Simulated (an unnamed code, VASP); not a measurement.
TaN in VASP and in the unnamed code

INCAR

```
SYSTEM = TaN
PREC = Accurate ; ENCUT = 600
EDIFF = 1E-6 ; ISMEAR = 0
SIGMA = 0.15 ; LREAL = .FALSE.
LASPH = .TRUE. ; NELM = 120
ALGO = Normal ; ISIF = 2
LWAVE = .FALSE. ; LCHARG = .TRUE.
GGA = CA ; LELF = .TRUE.
LVHAR = .TRUE. ; NBANDS = 16
GGA_COMPAT = .FALSE.
```

KPOINTS

```
regular mesh
0
G
  18 18 18
  0 0 0
```

POSCAR

```
TaN
1.0
    0.0000000000      2.1557928146      2.1557928146
    2.1557928146      0.0000000000      2.1557928146
    2.1557928146      2.1557928146      0.0000000000
Ta N
1 1
Direct
    0.4967417379      0.5032582621      0.5032582621
    0.0420914985     -0.0420914985     -0.0420914985
```

Input for the unnamed code:

```yaml
crystal:
  lattice:
    - [0.0, 2.1557928146, 2.1557928146]
    - [2.1557928146, 0.0, 2.1557928146]
    - [2.1557928146, 2.1557928146, 0.0]
  atoms:
    - { symbol: Ta, position: [0.4967417379, 0.5032582621, 0.5032582621] }
    - { symbol: "N", position: [0.0420914985, -0.0420914985, -0.0420914985] }
basis:
  ecutwfc: 520.0
kpoints:
  mp_grid: { grid: [18, 18, 18] }
hamiltonian:
  xc: lda
  pseudopotentials: { kind: paw, paw: { folder: soft_1 } }
scf:
  occupations: { method: gaussian, width: 0.15 }
output:
  forces: true
  stress: true
  eigenvalues: true
```

Change from the starting cell: mode 4 frozen in at -0.183 Å, equal normal strain along x, y and z -0.0083.

Alike in both runs: task single point; functional LDA; k mesh 18 × 18 × 18; occupations gaussian, width 0.15 eV; no spin polarisation.

|  | VASP | unnamed code |
| --- | --- | --- |
| version | VASP 6.6.1 | unnamed code |
| potentials or method | VASP PAW LDA potentials, release 64 (Ta_sv_GW, N), cutoff 600 eV | scalar-relativistic, plane waves, PAW |
| valence electrons in the cell | 18 | 18 |

The unnamed code gave:

* gap on the k mesh at the Fermi level (eV): none
* pressure (GPa): 17.8
* traceless stress, the component that is largest in VASP (GPa): 15.96
* rms of the force components (eV/Å): 1.461

**Question.** Estimate VASP's values.

**Answer.** gap on the k mesh at the Fermi level (eV): none; pressure (GPa): 19.4; traceless stress, the component that is largest in VASP (GPa): 16.21; rms of the force components (eV/Å): 1.486.

LDA's correlation is that of Perdew and Zunger in VASP and of Perdew and Wang (1992) in the unnamed code. Atom by atom the forces differ by 0.025 eV/Å (rms over components). A gap of «none» marks a metal or a gap that the smearing closes.

Neither program's run includes spin-orbit coupling.

How long it took:

- unnamed code: 11 s of wall time on 1 thread of an AMD EPYC 7R43 (Zen 3), started by `dft run input.yaml --threads 1 --pin off --max-ram 2048MiB --backend cpu --events-out ev --progress --plain --runs-dir out`.

Each run was timed once on a host shared with other jobs, which can slow it. A time includes anything else that the run computed. The unnamed code was a development build. These times show the scale of the cost.
